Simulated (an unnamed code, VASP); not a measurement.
# SiNi: VASP beside the unnamed code

```
Si Ni
1.0
    -4.46798    4.46798    0.00000
     0.00000    4.46798   -4.46798
    -4.46798    0.00000   -4.46798
Si Ni
8 8
Direct
  0.92323 0.92323 0.23030
  0.42323 0.42323 0.73030
  0.42323 0.73030 0.92323
  0.92323 0.23030 0.42323
  0.73030 0.92323 0.92323
  0.23030 0.42323 0.42323
  0.92323 0.42323 0.92323
  0.42323 0.92323 0.42323
  0.57450 0.57450 0.27651
  0.07450 0.07450 0.77651
  0.07450 0.77651 0.57450
  0.57450 0.27651 0.07450
  0.77651 0.57450 0.57450
  0.27651 0.07450 0.07450
  0.57450 0.07450 0.57450
  0.07450 0.57450 0.07450
```

Alike in both runs: functional PBEsol; k mesh 8 × 8 × 8; occupations gaussian, width 0.1 eV; no spin polarisation.

The unnamed code relaxed the structure, and its values are those at the end. VASP's run is a single point on that final structure, the one shown.

|  | VASP | unnamed code |
| --- | --- | --- |
| version | VASP 6.6.1 | unnamed code |
| potentials or method | VASP PAW PBE potentials, release 64 (Si, Ni) | scalar-relativistic, plane waves, PAW |
| plane-wave cutoff (eV) | 520 | 420 |
| valence electrons in the cell | 112 | 176 |

|  | VASP | unnamed code | unnamed code less VASP |
| --- | --- | --- | --- |
| gap on the k mesh at the Fermi level (eV) | none | none | - |
| pressure (GPa) | 0.2 | 0.0 | -0.23 |

VASP's potentials were made for PBE, not for PBEsol. A gap of «none» marks a metal or a gap that the smearing closes. VASP's potentials hold 112 valence electrons a cell and the unnamed code's 176, so a difference there can come from the potentials and not from the codes.

Time and hardware:

- unnamed code: 22 s of wall time on 2 threads of an AMD EPYC 9R45 (Zen 5), started by `dft run input.yaml --threads 2 --pin off --max-ram 5120MiB --backend cpu --events-out ev --progress --plain --runs-dir out`.

Each time is that of a single run on a shared host, so it is rough. The unnamed code's time covers its whole relaxation, of 2 steps. The unnamed code was a development build. These times show the scale of the cost.
